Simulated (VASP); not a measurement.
A run of VASP 6.6.1:

Contents of INCAR:

```
ALGO     = Normal         # electronic algorithm
EDIFF    = 1E-7           # SCF threshold, eV
ENCUT    = 520            # plane-wave cutoff, eV
GGA      = CA             # functional
ISIF     = 2              # what is computed and relaxed
ISMEAR   = -1             # smearing method
LASPH    = T              # aspherical terms in the spheres
LCHARG   = F              # write CHGCAR
LREAL    = Auto         
LWAVE    = F              # write WAVECAR
NBANDS   = 38             # bands
NELM     = 100            # most SCF steps
PREC     = Accurate       # precision mode
SIGMA    = 0.1            # smearing width, eV
```

Contents of KPOINTS:

```
k-points
0
Gamma
  3 3 3
```

The input POSCAR:

```
Li16H
1.0
    6.9800000000      0.0000000000      0.0000000000
    0.0000000000      6.9800000000      0.0000000000
    0.0000000000      0.0000000000      6.9800000000
Li H
16 1
Direct
   -0.0140402579      0.0004426934      0.0301442693
    0.5015402579      0.0004939828     -0.0044780802
    0.0050946991      0.5004371060     -0.0026904011
   -0.0131633238      0.0004531519      0.4642553009
    0.2642565903      0.2610097421      0.2466904011
    0.5015414040      0.5005161891     -0.0175001433
    0.4995948424      0.0005064470      0.4997767908
    0.7488948424      0.2517978510      0.2479121777
    0.0065524355      0.5004275072      0.4976303725
    0.2642502865      0.7400686246      0.2467025788
    0.2372567335      0.2386257880      0.7481074499
    0.5004750716      0.5005078797      0.5121190544
    0.7490035817      0.7493512894      0.2479216332
    0.7583065903      0.2499848138      0.7468697708
    0.2372790831      0.7623545845      0.7480968481
    0.7583340974      0.7510570201      0.7468591691
    0.8299567335      0.0007584527      0.2472816619
```

Potentials or basis: VASP PAW LDA potentials, release 64 (Li_sv, H).

The run is started by

```sh
$ cat potpaw_LDA.64/Li_sv/POTCAR potpaw_LDA.64/H/POTCAR > POTCAR
$ mpirun -np 1 vasp_std > vasp.out
```

Hardware: 1 thread of Intel(R) Xeon(R) 6975P-C (Granite Rapids), with other jobs on the host.

**Question.** How long does it take, and how much memory?

**Answer.** Run time: 120 s on 1 thread of Intel(R) Xeon(R) 6975P-C (Granite Rapids), on a shared host, peak memory 0.33 GiB. Counts: scf iterations 14, k points 14.
